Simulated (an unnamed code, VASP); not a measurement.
# Ti3H: VASP beside the unnamed code

INCAR

```
SYSTEM = Ti3H
ALGO = Normal ; DIPOL = 0.5 0.5 0.343
EDIFF = 1E-7 ; ENCUT = 520
GGA = PE ; IDIPOL = 3
ISIF = 2 ; ISMEAR = 0
LASPH = .True. ; LCHARG = .False.
LDIPOL = .True. ; LREAL = .False.
LWAVE = .False. ; NBANDS = 47
NELM = 80 ; PREC = Accurate
SIGMA = 0.1
```

The input KPOINTS:

```
k-points
0
Gamma
  6 6 1
  0 0 0
```

File POSCAR:

```
Ti3H
1.0
    4.6037402164      0.0000000000      0.0000000000
   -2.3018701082      3.9869559799      0.0000000000
    0.0000000000      0.0000000000     22.4968206792
Ti H
6 2
Direct
    0.6666666667      0.3333333333      0.1778029019
    0.3333333333      0.6666666667      0.2195747837
    0.0000000000      0.0000000000      0.2613466656
    0.6666666667      0.3333333333      0.2980472718
    0.3333333333      0.6666666667      0.3304570052
    0.0000000000      0.0000000000      0.3776898434
    0.4294052260      1.0000000000      0.5377124551
    0.5705947740      1.0000000000      0.5377124551
```

Input for the unnamed code:

```yaml
crystal:
  lattice:
    - [4.6037402164, 0.0, 0.0]
    - [-2.3018701082, 3.9869559799, 0.0]
    - [0.0, 0.0, 22.4968206792]
  atoms:
    - { symbol: Ti, position: [0.6666666667, 0.3333333333, 0.1778029019] }
    - { symbol: Ti, position: [0.3333333333, 0.6666666667, 0.2195747837] }
    - { symbol: Ti, position: [0.0, 0.0, 0.2613466656] }
    - { symbol: Ti, position: [0.6666666667, 0.3333333333, 0.2980472718] }
    - { symbol: Ti, position: [0.3333333333, 0.6666666667, 0.3304570052] }
    - { symbol: Ti, position: [0.0, 0.0, 0.3776898434] }
    - { symbol: H, position: [0.429405226, 1.0, 0.5377124551] }
    - { symbol: H, position: [0.570594774, 1.0, 0.5377124551] }
basis:
  ecutwfc: 420
kpoints:
  mp_grid: { grid: [6, 6, 1] }
hamiltonian:
  xc: pbe
  pseudopotentials: { kind: paw, paw: { folder: soft_1 } }
scf:
  occupations: { method: gaussian, width: 0.1 }
output:
  forces: true
  eigenvalues: true
efield:
  axis: 3
  dipole_correction: true
  ramp_width: 0.04
```

Alike in both runs: task single point; functional PBE; k mesh 6 × 6 × 1; occupations gaussian, width 0.1 eV; no spin polarisation.

```csv
,VASP,unnamed code
version,VASP 6.6.1,unnamed code
potentials or method,"VASP PAW PBE potentials, release 64 (Ti_sv, H)","scalar-relativistic, plane waves, PAW"
plane-wave cutoff (eV),520,420
valence electrons in the cell,74,74
```

```csv
,VASP,unnamed code,unnamed code less VASP
gap on the k mesh at the Fermi level (eV),none,none,-
rms of the force components (eV/Å),1.417,1.407,-0.0096
```

Atom by atom the forces differ by 0.011 eV/Å (rms over components). A gap of «none» marks a metal or a gap that the smearing closes.

Cost of the runs:

- unnamed code: 37 s of wall time on 1 thread of an Arm Neoverse V1, started by `dft run input.yaml --threads 1 --pin off --max-ram 3072MiB --backend cpu --events-out ev --progress --plain --runs-dir out`.

Each run was timed once on a host shared with other jobs, which can slow it. A time includes anything else that the run computed. The unnamed code was a development build. These times show the scale of the cost.
